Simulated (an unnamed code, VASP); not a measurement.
Two plane-wave programs on Ga3BAs2

```xyz
6
Lattice="5.9463 0.0000 0.0000 -2.9731 5.1496 0.0000 0.0000 0.0000 3.4064" Properties=species:S:1:pos:R:3 pbc="T T T"
Ga    2.9731    0.0000    1.7032
Ga    1.4866    2.5748    1.7032
Ga   -1.4866    2.5748    1.7032
B     0.0000    0.0000    0.0000
As    0.0000    3.4331    0.0000
As    2.9731    1.7165    0.0000
```

Change from the starting cell: species swapped into the LaB2Rh3 type (P6/mmm, No. 191).

Alike in both runs: task relaxation of cell and atoms; functional PBE; k mesh 3 × 3 × 6; occupations gaussian, width 0.1 eV; no spin polarisation.

|  | VASP | unnamed code |
| --- | --- | --- |
| version | VASP 6.6.1 | unnamed code |
| potentials or method | VASP PAW PBE potentials, release 64 (Ga_d, B, As), cutoff 600 eV | scalar-relativistic, plane waves, PAW |
| valence electrons in the cell | 52 | 72 |

|  | VASP | unnamed code | unnamed code less VASP |
| --- | --- | --- | --- |
| gap on the k mesh at the Fermi level, each at its own relaxed structure (eV) | none | none | - |
| relaxed volume (Å³/atom) | 23.07 | 22.71 | -0.358 |
| relaxed length of the cell vector where the two differ most in proportion (Å) | 6.589 | 6.538 | -0.0509 |

A gap of «none» marks a metal or a gap that the smearing closes. VASP's potentials hold 52 valence electrons a cell and the unnamed code's 72, so a difference there can come from the potentials and not from the codes.

The k mesh is coarse, so the values compare programs but aren't converged. Noted on VASP's run: the volume moved by over 15 %.

Cost of the runs:

- unnamed code: 37 s of wall time on 1 thread of an Intel Xeon at 2.7 GHz, started by `dft run input.yaml --threads 1 --pin off --max-ram 2560MiB --backend cpu --events-out ev --progress --plain --runs-dir out`.

Each run was timed once on a shared host, so it is rough. The unnamed code's time covers its whole relaxation, of 6 steps. The unnamed code was a development build.
